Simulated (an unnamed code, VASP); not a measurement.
**Hf3ZrS8: VASP beside the unnamed code**

```
Zr Hf S
1.0
     6.81570   -3.66117    0.00024
     6.81570    3.66117    0.00024
    -0.00075    0.00000    6.33891
Zr Hf S
1 3 8
Direct
  0.50000 0.50000 0.50000
  0.24967 0.75033 0.00000
  0.75033 0.24967 0.00000
  0.00000 0.00000 0.50000
  0.10601 0.10601 0.16698
  0.60619 0.60619 0.16409
  0.35447 0.85794 0.66778
  0.85794 0.35447 0.66778
  0.14206 0.64553 0.33222
  0.64553 0.14206 0.33222
  0.39381 0.39381 0.83591
  0.89399 0.89399 0.83302
```

Alike in both runs: functional PBE; k mesh 4 × 4 × 4; occupations gaussian, width 0.02 eV; no spin polarisation.

The unnamed code relaxed the structure, and its values are those at the end. VASP's run is a single point on that final structure, the one shown.

|  | VASP | unnamed code |
| --- | --- | --- |
| version | VASP 6.6.1 | unnamed code |
| potentials or method | VASP PAW PBE potentials, release 64 (Zr_sv, Hf_pv, S) | scalar-relativistic, plane waves, PAW |
| plane-wave cutoff (eV) | 520 | 420 |
| valence electrons in the cell | 90 | 138 |

|  | VASP | unnamed code | unnamed code less VASP |
| --- | --- | --- | --- |
| gap on the k mesh at the Fermi level (eV) | 1.20 | 1.19 | -0.010 |
| least direct gap on the mesh (eV) | 1.23 | 1.22 | -0.010 |
| pressure (GPa) | -0.4 | 0.0 | +0.38 |
| rms of the force components (eV/Å) | 0.028 | 0.001 | -0.0269 |

VASP's potentials hold 90 valence electrons a cell and the unnamed code's 138, so a difference there can come from the potentials and not from the codes.

Spin-orbit coupling is off throughout.

How long it took:

- unnamed code: 160 s of wall time on 4 threads of an Intel Xeon at 2.7 GHz, started by `dft run input.yaml --threads 4 --pin off --max-ram 8192MiB --backend cpu --events-out ev --progress --plain --runs-dir out`.

Each time is that of a single run on a host shared with other jobs, which can slow it. The unnamed code's time covers its whole relaxation, of 7 steps. The unnamed code was a development build. These times show the scale of the cost.
